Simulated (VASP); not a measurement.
# HfH3F (P2/m) in VASP: single point with PBE

Aim: the single point of HfH3F with PBE.

Program: VASP 6.6.1. These are calculated values, not measurements. Logs are shortened: lines on timing, memory, paths and dates and some standing lists are left out, and cuts for length are marked.

### Step 1. The cell of the first run

The structure is monoclinic, space group P2/m (No. 10). The conventional cell has a = 3.727 Å, b = 3.020 Å, c = 10.370 Å, α = 90.00°, β = 98.56°, γ = 90.00°. Hf (site symmetry m) has 6 H at 1.90 to 2.05 Å and 2 F at 2.18 Å within 2.5 Å. Within 3.3 Å of H (site symmetry m) lie 2 Hf at 1.99 Å and 12 H at 2.00 to 3.22 Å and 1 F at 2.72 Å. Within 2.5 Å of H (site symmetry m) lie 2 Hf at 1.90 Å and 3 H at 1.96 to 2.00 Å and 2 F at 2.17 to 2.23 Å. H (site symmetry m) has 6 H at 1.96 to 2.62 Å and 2 Hf at 2.01 to 2.05 Å within 2.7 Å. F (site symmetry m) has 5 H at 2.17 to 2.85 Å and 2 Hf at 2.18 Å within 2.9 Å.

The cell was generated, and may not be a known phase.

### Step 2. Single point, PBE

Contents of INCAR:

```
  PREC = Accurate
  ENCUT = 600
  EDIFF = 1E-6
  ISMEAR = 0
  SIGMA = 0.15
  LREAL = F
  LASPH = T
  NELM = 120
  ALGO = Normal
  ISIF = 2
  LWAVE = F
  LCHARG = F
  GGA = PE
  NBANDS = 31
  GGA_COMPAT = F
```

Contents of KPOINTS:

```
Automatic mesh
0
Gamma
  3 4 2
```

Contents of POSCAR:

```
HfH3F
1.0
    3.7249606279      0.0000000000     -0.1090586989
    0.0000000000      3.0203019788      0.0000000000
   -1.8827744730      0.0000000000     10.3137312857
Hf H F
2 6 2
Direct
    0.3539995345      0.5000000000      0.2404347968
    0.6460004655      0.5000000000      0.7595652032
    0.3331603275      0.0000000000      0.1147695907
    0.0596093240      0.0000000000      0.2596194441
    0.6668396725      0.0000000000      0.8852304093
    0.8019285790      0.5000000000      0.1623893369
    0.1980714210      0.5000000000      0.8376106631
    0.9403906760      0.0000000000      0.7403805559
    0.6366419101      0.0000000000      0.3739813055
    0.3633580899      0.0000000000      0.6260186945
```

Potentials or basis: VASP PAW PBE potentials, release 64 (Hf_pv, H, F).

The run is started by

```
cat potpaw_PBE.64/Hf_pv/POTCAR potpaw_PBE.64/H/POTCAR potpaw_PBE.64/F/POTCAR > POTCAR
mpirun -np 1 vasp_std > vasp.out
```

OUTCAR:

```text
PREC = Accurate
   ENCUT = 600
   EDIFF = 1E-6
   ISMEAR = 0
   LREAL = F
   LASPH = T
   NELM = 120
   ISIF = 2
   GGA = PE

 ion  position               nearest neighbor table
   1  0.354  0.500  0.240-   4 1.90   4 1.90   3 1.99   3 1.99   6 2.01   6 2.05   9 2.18   9 2.18

   2  0.646  0.500  0.760-   8 1.90   8 1.90   5 1.99   5 1.99   7 2.01   7 2.05  10 2.18  10 2.18

   3  0.333  0.000  0.115-   1 1.99   1 1.99
   4  0.060  0.000  0.260-   1 1.90   1 1.90
   5  0.667  0.000  0.885-   2 1.99   2 1.99
   6  0.802  0.500  0.162-   1 2.01   1 2.05
   7  0.198  0.500  0.838-   2 2.01   2 2.05
   8  0.940  0.000  0.740-   2 1.90   2 1.90
   9  0.637  0.000  0.374-   1 2.18   1 2.18
  10  0.363  0.000  0.626-   2 2.18   2 2.18

  LATTYP: Found a simple monoclinic cell.
 ALAT       =     3.7265567860
 B/A-ratio  =     0.8104805997
 C/A-ratio  =     2.7826273199
 COS(beta)  =    -0.1487764044

  Lattice vectors:

 A1 = (   3.7249606279,   0.0000000000,  -0.1090586989)
 A2 = (   0.0000000000,  -3.0203019788,   0.0000000000)
 A3 = (  -1.8421861549,   0.0000000000, -10.2046725868)

Analysis of symmetry for initial positions (statically):
=====================================================================
 Subroutine PRICEL returns:
 Original cell was already a primitive cell.

 Routine SETGRP: Setting up the symmetry group for a
 simple monoclinic supercell.

 Subroutine GETGRP returns: Found  4 space group operations
 (whereof  4 operations were pure point group operations)
 out of a pool of  4 trial point group operations.

The static configuration has the point symmetry C_2h.

Analysis of symmetry for dynamics (positions and initial velocities):
=====================================================================
 Subroutine PRICEL returns:
 Original cell was already a primitive cell.

 Routine SETGRP: Setting up the symmetry group for a
 simple monoclinic supercell.

 Subroutine GETGRP returns: Found  4 space group operations
 (whereof  4 operations were pure point group operations)
 out of a pool of  4 trial point group operations.

The dynamic configuration has the point symmetry C_2h.

 Subroutine INISYM returns: Found  4 space group operations
 (whereof  4 operations are pure point group operations),
 and found     1 'primitive' translations
[... 102 lines left out ...]
   IBRION =     -1    ionic relax: 0-MD 1-quasi-New 2-CG
   NFREE  =      0    steps in history (QN), initial steepest desc. (CG)
   ISIF   =      2    stress and relaxation
   ISYM   =      2    0-nonsym 1-usesym 2-fastsym
   POTIM  = 0.5000    time-step for ionic-motion
   TEBEG  =    0.0;   TEEND  =   0.0 temperature during run
   PSTRESS=    0.0 pullay stress
   NELECT =      40.0000    total number of electrons
   NUPDOWN=      -1.0000    fix difference up-down
   EMIN   =  10.00;   EMAX   =-10.00  energy-range for DOS
   EFERMI =   0.00;   METHOD = LEGACY
   ISMEAR =     0;   SIGMA  =   0.15  broadening in eV -4-tet -1-fermi 0-gaus
   EFERMI_NEDOS =   21; number of points for ismear=-14 and -15
   IALGO  =     38    algorithm
   IMIX   =      4    mixing-type and parameters
     AMIX     =   0.40;   BMIX     =  1.00
     AMIX_MAG =   1.60;   BMIX_MAG =  1.00
  volume/ion in A,a.u.               =      11.54        77.89
  Fermi-wavevector in a.u.,A,eV,Ry     =   1.149939  2.173069 17.991785  1.322359
  Thomas-Fermi vector in A             =   2.286605
   LORBIT       =      0    0 simple, 1 ext, 2 COOP (PROOUT), +10 PAW based schemes
   GGA     = PE    functional components
   LHFCALC =     F    Hartree Fock is set to
   AEXX    =    0.0000 exact exchange contribution
   IVDW    =     0    specifies the selected vdW correction
   LEPSILON=     F    determine dielectric tensor
   LRPA    =     F    only Hartree local field effects (RPA)
 non-spin polarized calculation
 Gauss-broadening in eV      SIGMA  =   0.15
  energy-cutoff  :      600.00
  volume of cell :      115.41
 maximum number of plane-waves:      3878
 NGX is ok and might be reduce to    30
   NGX = 15   NGY = 13   NGZ = 41

 number of electron      40.0000006 magnetization

 Free energy of the ion-electron system (eV)
  ---------------------------------------------------
  ext. energy  EPLUGINS =         0.00000000
  ---------------------------------------------------
  free energy    TOTEN  =       -52.71822522 eV

  energy without entropy =      -52.71822522  energy(sigma->0) =      -52.71822522

 E-fermi :   0.7412     XC(G=0):  -8.6194

 val. band max:       -0.0482470266   @ k =   0.3333   0.0000   0.0000
 cond. band min:       1.9699091540   @ k =   0.3333   0.0000   0.5000
 fundamental gap:      2.0181561806
 Fermi energy:         0.7412031091

 k-point     1 :       0.0000    0.0000    0.0000
  band No.  band energies     occupation
      1     -30.5884      2.00000
      2     -30.5865      2.00000
      3     -30.2661      2.00000
      4     -30.2661      2.00000
      5     -29.8343      2.00000
      6     -29.8343      2.00000
[... 397 lines left out ...]
     30       8.1918      0.00000
     31       8.6340      0.00000

------------------------ aborting loop because EDIFF is reached ----------------------------------------

  FORCE on cell =-STRESS in cart. coord.  units (eV):
  Direction    XX          YY          ZZ          XY          YZ          ZX
  --------------------------------------------------------------------------------------
  -------------------------------------------------------------------------------------
  Total       -0.4930469     -1.0704573     -0.0810815      0.0000000      0.0000000     -0.3244712
  in kB       -6.8444468    -14.8600222     -1.1255678      0.0000000      0.0000000     -4.5042886
  external PRESSURE =      -7.6100123 kB  Pullay stress =       0.0000000 kB

 VOLUME and BASIS-vectors are now :
 -----------------------------------------------------------------------------
  energy-cutoff  :      600.00
  volume of cell :      115.41
      direct lattice vectors                 reciprocal lattice vectors
     3.724960628  0.000000000 -0.109058699     0.269901750  0.000000000  0.049270638
     0.000000000  3.020301979  0.000000000     0.000000000  0.331092721  0.000000000
    -1.882774473  0.000000000 10.313731286     0.002853975  0.000000000  0.097479114

 POSITION                                       TOTAL-FORCE (eV/Angst)
 -----------------------------------------------------------------------------------
      0.86595      1.51015      2.44117         0.098095      0.000000      0.125007
      0.97624      1.51015      7.76350        -0.098095     -0.000000     -0.125007
      1.02492      0.00000      1.14737        -0.015243     -0.000000      0.020669
     -0.26676      0.00000      2.67114         0.023483     -0.000000     -0.000298
      0.81726      0.00000      9.05730         0.015243     -0.000000     -0.020669
      2.68141      1.51015      1.58738         0.023708     -0.000000      0.036101
     -0.83922      1.51015      8.61729        -0.023708      0.000000     -0.036101
      2.10895      0.00000      7.53353        -0.023483     -0.000000      0.000298
      1.66734      0.00000      3.78771        -0.110475     -0.000000     -0.171796
      0.17484      0.00000      6.41696         0.110475     -0.000000      0.171796
 -----------------------------------------------------------------------------------
    total drift:                               -0.000000     -0.000000      0.000000

  FREE ENERGIE OF THE ION-ELECTRON SYSTEM (eV)
  ---------------------------------------------------
  free  energy   TOTEN  =       -52.7182252223 eV

  energy  without entropy=      -52.7182252223  energy(sigma->0) =      -52.71822522
```

OSZICAR:

```text
N       E                     dE             d eps       ncg     rms          rms(c)
DAV:   1     0.217197575096E+03    0.21720E+03   -0.22596E+04   744   0.132E+03
DAV:   2    -0.430706695306E+02   -0.26027E+03   -0.24832E+03   927   0.318E+02
DAV:   3    -0.584000936188E+02   -0.15329E+02   -0.15236E+02   930   0.656E+01
DAV:   4    -0.585672774541E+02   -0.16718E+00   -0.16709E+00   880   0.772E+00
DAV:   5    -0.585696084077E+02   -0.23310E-02   -0.23308E-02   963   0.861E-01    0.726E+01
DAV:   6    -0.534966473303E+02    0.50730E+01   -0.10137E+01   864   0.195E+01    0.478E+01
DAV:   7    -0.529049920909E+02    0.59166E+00   -0.54664E+00   916   0.147E+01    0.996E+00
DAV:   8    -0.527544203866E+02    0.15057E+00   -0.67578E-01   836   0.477E+00    0.295E+00
DAV:   9    -0.527206340076E+02    0.33786E-01   -0.30938E-01   887   0.284E+00    0.100E+00
DAV:  10    -0.527190254821E+02    0.16085E-02   -0.41303E-02   879   0.143E+00    0.491E-01
DAV:  11    -0.527182133180E+02    0.81216E-03   -0.52964E-03   863   0.464E-01    0.193E-01
DAV:  12    -0.527181891502E+02    0.24168E-04   -0.10524E-03   864   0.179E-01    0.509E-02
DAV:  13    -0.527182103041E+02   -0.21154E-04   -0.39764E-05   849   0.458E-02    0.360E-02
DAV:  14    -0.527182263414E+02   -0.16037E-04   -0.67807E-05   786   0.442E-02    0.142E-02
DAV:  15    -0.527182247706E+02    0.15708E-05   -0.84032E-06   970   0.185E-02    0.654E-03
DAV:  16    -0.527182252223E+02   -0.45165E-06   -0.13196E-06   686   0.733E-03
   1 F= -.52718225E+02 E0= -.52718225E+02  d E =-.997322E-14
```

Run time: 1.8 min. Hardware: 1 thread of Intel Xeon 8481C, shared host; peak memory 0.25 GiB.

What came out:

- Free energy: -52.7182 eV
- Pressure: -0.8 GPa
- Largest force: 0.204 eV/Å
- Band gap on the k mesh: 2.02 eV (least direct gap 2.03 eV)

Forces on the atoms (eV/Å):
```
Hf   0.098  0.000  0.125
Hf  -0.098  0.000 -0.125
H   -0.015  0.000  0.021
H    0.023  0.000  0.000
H    0.015  0.000 -0.021
H    0.024  0.000  0.036
H   -0.024  0.000 -0.036
H   -0.023  0.000  0.000
F   -0.110  0.000 -0.172
F    0.110  0.000  0.172
```

Caveat: the k points lie up to 0.57 Å⁻¹ apart; spin-orbit coupling is left out, which moves the levels of the heavy elements.
